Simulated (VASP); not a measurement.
# HPb2 (P4_2/nmc) in VASP: relaxation of cell and atoms with PBE

Aim: the relaxation of cell and atoms of HPb2 with PBE.

Program: VASP 6.6.1. These are calculated values, not measurements. Logs are shortened: lines on timing, memory, paths and dates and some standing lists are left out, and cuts for length are marked.

**1. The cell of the first run**

The structure is tetragonal, space group P4_2/nmc (No. 137). The conventional cell has a = 3.711 Å, b = 3.711 Å, c = 10.701 Å, α = 90.00°, β = 90.00°, γ = 90.00°. H (site symmetry -4m2) has 4 Pb at 2.29 Å within 3.0 Å. Pb (site symmetry 2mm) has 2 H at 2.29 Å within 3.0 Å.

**2. Relaxation of cell and atoms, PBE**

INCAR reads:

```
PREC = Accurate
ENCUT = 600
EDIFF = 1E-6
ISMEAR = 0
SIGMA = 0.1
LREAL = False
LASPH = True
NELM = 100
ALGO = Normal
ISIF = 3
LWAVE = False
LCHARG = False
GGA = PE
IBRION = 2
NSW = 100
EDIFFG = -0.01
```

KPOINTS reads:

```
Automatic mesh
0
Gamma
  10 10 4
```

POSCAR reads:

```
HPb2
1.0
    3.7108921504      0.0000000000      0.0000000000
    0.0000000000      3.7108921504      0.0000000000
    0.0000000000      0.0000000000     10.7014106066
H Pb
2 4
Direct
    0.0000000000      0.0000000000      0.0000000000
    0.5000000000      0.5000000000      0.5000000000
    0.0000000000      0.5000000000      0.1250000000
    0.0000000000      0.5000000000      0.6250000000
    0.5000000000      0.0000000000      0.3750000000
    0.5000000000      0.0000000000      0.8750000000
```

Potentials or basis: VASP PAW PBE potentials, release 64 (H, Pb_d).

Command:

```sh
cat potpaw_PBE.64/H/POTCAR potpaw_PBE.64/Pb_d/POTCAR > POTCAR
mpirun -np 1 vasp_std > vasp.out
```

OUTCAR:

```text
PREC = Accurate
   ENCUT = 600
   EDIFF = 1E-6
   ISMEAR = 0
   LREAL = False
   LASPH = True
   NELM = 100
   ISIF = 3
   GGA = PE
   IBRION = 2
   NSW = 100
   EDIFFG = -0.01

 ion  position               nearest neighbor table
   1  0.000  0.000  0.000-   3 2.29   6 2.29   3 2.29   6 2.29
   2  0.500  0.500  0.500-   4 2.29   5 2.29   5 2.29   4 2.29
   3  0.000  0.500  0.125-   1 2.29   1 2.29   6 3.75   5 3.75   5 3.75   6 3.75   5 3.75   6 3.75
                             5 3.75   6 3.75
   4  0.000  0.500  0.625-   2 2.29   2 2.29   6 3.75   5 3.75   6 3.75   5 3.75   5 3.75   6 3.75
                             5 3.75   6 3.75
   5  0.500  0.000  0.375-   2 2.29   2 2.29   4 3.75   3 3.75   3 3.75   4 3.75   3 3.75   4 3.75
                             3 3.75   4 3.75
   6  0.500  0.000  0.875-   1 2.29   1 2.29   4 3.75   3 3.75   4 3.75   3 3.75   3 3.75   4 3.75
                             3 3.75   4 3.75

  LATTYP: Found a simple tetragonal cell.
 ALAT       =     3.7108921504
 C/A-ratio  =     2.8837837838

  Lattice vectors:

 A1 = (   3.7108921504,   0.0000000000,   0.0000000000)
 A2 = (   0.0000000000,   3.7108921504,   0.0000000000)
 A3 = (   0.0000000000,   0.0000000000,  10.7014106066)

Analysis of symmetry for initial positions (statically):
=====================================================================
 Subroutine PRICEL returns:
 Original cell was already a primitive cell.

 Routine SETGRP: Setting up the symmetry group for a
 simple tetragonal supercell.

 Subroutine GETGRP returns: Found 16 space group operations
 (whereof  8 operations were pure point group operations)
 out of a pool of 16 trial point group operations.

The static configuration has the point symmetry D_2d.
 The point group associated with its full space group is D_4h.

Analysis of symmetry for dynamics (positions and initial velocities):
=====================================================================
 Subroutine PRICEL returns:
 Original cell was already a primitive cell.

 Routine SETGRP: Setting up the symmetry group for a
 simple tetragonal supercell.

 Subroutine GETGRP returns: Found 16 space group operations
 (whereof  8 operations were pure point group operations)
 out of a pool of 16 trial point group operations.

The dynamic configuration has the point symmetry D_2d.
 The point group associated with its full space group is D_4h.

 Subroutine INISYM returns: Found 16 space group operations
 (whereof  8 operations are pure point group operations),
 and found     1 'primitive' translations

----------------------------------------------------------------------------------------

                                     Primitive cell

  volume of cell :     147.3661

  direct lattice vectors                    reciprocal lattice vectors
     3.710892150  0.000000000  0.000000000     0.269476977  0.000000000  0.000000000
     0.000000000  3.710892150  0.000000000     0.000000000  0.269476977  0.000000000
     0.000000000  0.000000000 10.701410607     0.000000000  0.000000000  0.093445625

  length of vectors
     3.710892150  3.710892150 10.701410607     0.269476977  0.269476977  0.093445625

  position of ions in fractional coordinates (direct lattice)
     0.000000000  0.000000000  0.000000000
     0.500000000  0.500000000  0.500000000
     0.000000000  0.500000000  0.125000000
     0.000000000  0.500000000  0.625000000
     0.500000000  0.000000000  0.375000000
     0.500000000  0.000000000  0.875000000

  ion indices of the primitive-cell ions
   primitive index   ion index
                 1           1
                 2           2
                 3           3
                 4           4
                 5           5
                 6           6

----------------------------------------------------------------------------------------

 KPOINTS: Automatic mesh

Automatic generation of k-mesh.
 Grid dimensions read from file:
 generate k-points for:   10   10    4

 Generating k-lattice:

  Cartesian coordinates                     Fractional coordinates (reciprocal lattice)
     0.026947698  0.000000000  0.000000000     0.100000000  0.000000000  0.000000000
     0.000000000  0.026947698  0.000000000     0.000000000  0.100000000  0.000000000
     0.000000000  0.000000000  0.023361406     0.000000000  0.000000000  0.250000000

  Length of vectors
     0.026947698  0.026947698  0.023361406

  Shift w.r.t. Gamma in fractional coordinates (k-lattice)
     0.000000000  0.000000000  0.000000000

 Subroutine IBZKPT returns following result:
 ===========================================

 Found     63 irreducible k-points:

 Following reciprocal coordinates:
            Coordinates               Weight
  0.000000  0.000000  0.000000      1.000000
  0.100000  0.000000  0.000000      4.000000
  0.200000  0.000000  0.000000      4.000000
  0.300000  0.000000  0.000000      4.000000
  0.400000  0.000000  0.000000      4.000000
  0.500000  0.000000  0.000000      2.000000
[... 16 lines left out ...]
  0.100000  0.000000  0.250000      8.000000
  0.200000  0.000000  0.250000      8.000000
 [... further k-points ...]
   k-points           NKPTS =     63   k-points in BZ     NKDIM =     63   number of bands    NBANDS=     34
   number of dos      NEDOS =    301   number of ions     NIONS =      6
   total plane-waves  NPLWV =  81000
   dimension x,y,z NGX =    30 NGY =   30 NGZ =   90
   dimension x,y,z NGXF=    60 NGYF=   60 NGZF=  180
   ions per type =               2   4
   NGX,Y,Z   is equivalent  to a cutoff of  13.44, 13.44, 13.98 a.u.
   NGXF,Y,Z  is equivalent  to a cutoff of  26.88, 26.88, 27.96 a.u.
 SYSTEM =  unknown system
   PREC   = accura    normal or accurate (medium, high low for compatibility)
   ISTART =      0    job   : 0-new  1-cont  2-samecut
   ICHARG =      2    charge: 1-file 2-atom 10-const
   ISPIN  =      1    spin polarized calculation?
   LNONCOLLINEAR =      F non collinear calculations
   LSORBIT =      F    spin-orbit coupling
   LASPH  =      T    aspherical Exc in radial PAW
   ENCUT  =  600.0 eV  44.10 Ry    6.64 a.u.   7.41  7.41 21.37*2*pi/ulx,y,z
   NELM   =    100;   NELMIN=  2; NELMDL= -5     # of ELM steps
   EDIFF  = 0.1E-05   stopping-criterion for ELM
   LREAL  =      F    real-space projection
   EDIFFG = -.1E-01   stopping-criterion for IOM
   NSW    =    100    number of steps for IOM
   IBRION =      2    ionic relax: 0-MD 1-quasi-New 2-CG
   NFREE  =      1    steps in history (QN), initial steepest desc. (CG)
   ISIF   =      3    stress and relaxation
   ISYM   =      2    0-nonsym 1-usesym 2-fastsym
   POTIM  = 0.5000    time-step for ionic-motion
   TEBEG  =    0.0;   TEEND  =   0.0 temperature during run
   PSTRESS=    0.0 pullay stress
   NELECT =      58.0000    total number of electrons
   NUPDOWN=      -1.0000    fix difference up-down
   EMIN   =  10.00;   EMAX   =-10.00  energy-range for DOS
   EFERMI =   0.00;   METHOD = LEGACY
   ISMEAR =     0;   SIGMA  =   0.10  broadening in eV -4-tet -1-fermi 0-gaus
   EFERMI_NEDOS =   21; number of points for ismear=-14 and -15
   IALGO  =     38    algorithm
   IMIX   =      4    mixing-type and parameters
     AMIX     =   0.40;   BMIX     =  1.00
     AMIX_MAG =   1.60;   BMIX_MAG =  1.00
  volume/ion in A,a.u.               =      24.56       165.75
  Fermi-wavevector in a.u.,A,eV,Ry     =   1.199734  2.267168 19.583701  1.439361
  Thomas-Fermi vector in A             =   2.335589
   LORBIT       =      0    0 simple, 1 ext, 2 COOP (PROOUT), +10 PAW based schemes
   GGA     = PE    functional components
   LHFCALC =     F    Hartree Fock is set to
   AEXX    =    0.0000 exact exchange contribution
   IVDW    =     0    specifies the selected vdW correction
   LEPSILON=     F    determine dielectric tensor
   LRPA    =     F    only Hartree local field effects (RPA)
 conjugate gradient relaxation of ions
 non-spin polarized calculation
 Gauss-broadening in eV      SIGMA  =   0.10
  energy-cutoff  :      600.00
  volume of cell :      147.37
 maximum number of plane-waves:      4978
 NGX is ok and might be reduce to    30

--------------------------------------- Ionic step        1  -------------------------------------------

 number of electron      57.9999989 magnetization

 Free energy of the ion-electron system (eV)
  ---------------------------------------------------
  ext. energy  EPLUGINS =         0.00000000
  ---------------------------------------------------
  free energy    TOTEN  =       -19.00708839 eV

  energy without entropy =      -18.99200568  energy(sigma->0) =      -18.99954703

------------------------ aborting loop because EDIFF is reached ----------------------------------------

  FORCE on cell =-STRESS in cart. coord.  units (eV):
  Direction    XX          YY          ZZ          XY          YZ          ZX
  --------------------------------------------------------------------------------------
  -------------------------------------------------------------------------------------
  Total       -0.5305044     -0.5305044     -0.2485401      0.0000000      0.0000000      0.0000000
  in kB       -5.7676896     -5.7676896     -2.7021496      0.0000000      0.0000000      0.0000000
  external PRESSURE =      -4.7458429 kB  Pullay stress =       0.0000000 kB
[... 101 lines left out ...]
  FREE ENERGIE OF THE ION-ELECTRON SYSTEM (eV)
  ---------------------------------------------------
  free  energy   TOTEN  =       -19.1126774839 eV

  energy  without entropy=      -19.1003015948  energy(sigma->0) =      -19.10648954

[... ionic steps 4 to 8 ...]

--------------------------------------- Ionic step        9  -------------------------------------------

 number of electron      58.0000010 magnetization

------------------------ aborting loop because EDIFF is reached ----------------------------------------

  FORCE on cell =-STRESS in cart. coord.  units (eV):
  Direction    XX          YY          ZZ          XY          YZ          ZX
  --------------------------------------------------------------------------------------
  -------------------------------------------------------------------------------------
  Total       -0.0285390     -0.0285390     -0.0028817      0.0000000      0.0000000     -0.0000000
  in kB       -0.3212388     -0.3212388     -0.0324371      0.0000000      0.0000000     -0.0000000
  external PRESSURE =      -0.2249716 kB  Pullay stress =       0.0000000 kB
[... 65 lines left out ...]
  energy  without entropy=      -19.1396778745  energy(sigma->0) =      -19.14463547

--------------------------------------- Ionic step       11  -------------------------------------------

 number of electron      58.0000011 magnetization

 Free energy of the ion-electron system (eV)
  ---------------------------------------------------
  ext. energy  EPLUGINS =         0.00000000
  ---------------------------------------------------
  free energy    TOTEN  =       -19.14975013 eV

  energy without entropy =      -19.13990092  energy(sigma->0) =      -19.14482553

 E-fermi :   6.0128     XC(G=0):  -9.6546

 val. band max:        5.9816092664   @ k =   0.3000   0.2000   0.0000
 cond. band min:       6.0413777571   @ k =   0.2000   0.2000   0.0000
 fundamental gap:      0.0597684907
 Fermi energy:         6.0127757605

 k-point     1 :       0.0000    0.0000    0.0000
  band No.  band energies     occupation
      1     -11.2485      2.00000
      2     -11.2191      2.00000
      3     -11.1755      2.00000
      4     -11.1493      2.00000
      5     -11.1454      2.00000
      6     -11.1318      2.00000
[... 877 lines left out ...]
     33       9.3196      0.00000
     34      10.4166      0.00000

 [... further k-points ...]

------------------------ aborting loop because EDIFF is reached ----------------------------------------

  FORCE on cell =-STRESS in cart. coord.  units (eV):
  Direction    XX          YY          ZZ          XY          YZ          ZX
  --------------------------------------------------------------------------------------
  -------------------------------------------------------------------------------------
  Total        0.0186887      0.0186887     -0.0027250      0.0000000      0.0000000      0.0000000
  in kB        0.2107027      0.2107027     -0.0307226      0.0000000      0.0000000      0.0000000
  external PRESSURE =       0.1302276 kB  Pullay stress =       0.0000000 kB
[... 21 lines left out ...]
  FREE ENERGIE OF THE ION-ELECTRON SYSTEM (eV)
  ---------------------------------------------------
  free  energy   TOTEN  =       -19.1497501318 eV

  energy  without entropy=      -19.1399009182  energy(sigma->0) =      -19.14482553

 reached required accuracy - stopping structural energy minimisation
```

Wall time 69 min (1 thread of Intel Xeon 8259CL, shared host); peak memory 0.48 GiB.

What came out:

| Item | Value |
| --- | --- |
| Free energy | -19.1498 eV |
| Relaxed volume | 23.68 Å³/atom |
| Relaxed cell | a = 3.582 Å, b = 3.582 Å, c = 11.075 Å, α = 90.00°, β = 90.00°, γ = 90.00° |
| Space group after relaxing (to 0.1 Å) | P4_2/nmc (No. 137) |
| Energy gained by relaxing | 23.8 meV/atom |
| Ionic steps | 11 |
| Pressure after relaxing | 0.0 GPa |
| Largest force after relaxing | 0.008 eV/Å |
| Band gap on the k mesh | zero (bands 29 and 30 overlap by 4.26 eV) |

Forces on the atoms (eV/Å):
```
H    0.000  0.000  0.000
H    0.000  0.000  0.000
Pb   0.000  0.000 -0.008
Pb   0.000  0.000 -0.008
Pb   0.000  0.000  0.008
Pb   0.000  0.000  0.008
```

Step by step:
| step | energy change (eV) | largest force (eV/Å) | pressure (GPa) | volume (Å³) |
| --- | --- | --- | --- | --- |
| 1 | 0.0000 | 0.4357 | -0.47 | 147.37 |
| 2 | -0.0390 | 0.3849 | -0.27 | 145.82 |
| 3 | -0.1056 | 0.1742 | 0.53 | 141.52 |
| 4 | -0.1113 | 0.0790 | 0.99 | 139.69 |
| 5 | -0.1311 | 0.0363 | -0.17 | 143.42 |
| 6 | -0.1311 | 0.0327 | -0.15 | 143.35 |
| 7 | -0.1368 | 0.0268 | -0.14 | 143.06 |
| 8 | -0.1425 | 0.0195 | -0.04 | 142.39 |
| 9 | -0.1425 | 0.0190 | -0.02 | 142.34 |
| 10 | -0.1425 | 0.0190 | -0.02 | 142.29 |
| 11 | -0.1427 | 0.0078 | 0.01 | 142.11 |

Final structure:
```
H Pb
1.0
     3.58214    0.00000    0.00000
     0.00000    3.58214    0.00000
     0.00000    0.00000   11.07476
H Pb
2 4
Direct
  0.00000 0.00000 0.00000
  0.50000 0.50000 0.50000
  0.00000 0.50000 0.13784
  0.00000 0.50000 0.63784
  0.50000 0.00000 0.36216
  0.50000 0.00000 0.86216
```

Caveat: spin-orbit coupling is left out, which moves the levels of the heavy elements.

The gap in the log of VASP goes by the Fermi energy; the results here count the filled bands.